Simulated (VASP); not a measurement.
Write the native input for VASP 6.6.1 that does the following.

* Task: single point
* Functional: PBEsol
* Potentials or basis: VASP PAW PBE potentials, release 64 (Hf_pv, H)
* Cutoff: 520 eV
* k mesh: 2 × 2 × 4
* Occupations: gaussian, width 0.1 eV
* Spin: no spin polarisation
* Dipole correction: no
* Further INCAR settings: ALGO = Normal; EDIFF = 1e-06; NBANDS = 14

The structure of HfH3 lies in POSCAR:

```
HfH3
1.0
   -1.5173718024      1.5127131873      3.0645248884
    1.5000962181     -1.5230054969      3.0610113946
    1.5468286046      1.5524622992     -3.0697032564
Hf H
1 3
Direct
   -0.0024305493     -0.0042840789     -0.0091115044
    0.7327366297      0.2575173375      0.4856980368
    0.2215217176      0.7214417898      0.4819484928
    0.5036319239      0.5125146431     -0.0209624567
```

The input as run:

INCAR

```
SYSTEM = HfH3
  ALGO = Normal
  EDIFF = 1E-6
  ENCUT = 520
  GGA = PS
  ISIF = 2
  ISMEAR = 0
  LASPH = .TRUE.
  LCHARG = .FALSE.
  LREAL = .FALSE.
  LWAVE = .FALSE.
  NBANDS = 14
  NELM = 80
  PREC = Accurate
  SIGMA = 0.1
```

KPOINTS

```
k-points
0
G
  2 2 4
  0 0 0
```

Potentials or basis: VASP PAW PBE potentials, release 64 (Hf_pv, H).

The run is started by

```console
$ cat potpaw_PBE.64/Hf_pv/POTCAR potpaw_PBE.64/H/POTCAR > POTCAR
$ mpirun -np 1 vasp_std > vasp.out
```

Results of the run:

```
Pressure      : 0.0 GPa
Largest force : 0.618 eV/Å
```

Caveat: the k points lie up to 1.15 Å⁻¹ apart; the PAW data sets were made with another functional, which shifts forces and pressure a little.

Wall time 9.2 s on 1 thread of Intel(R) Xeon(R) 6975P-C (Granite Rapids), on a shared host, peak memory 0.14 GiB.
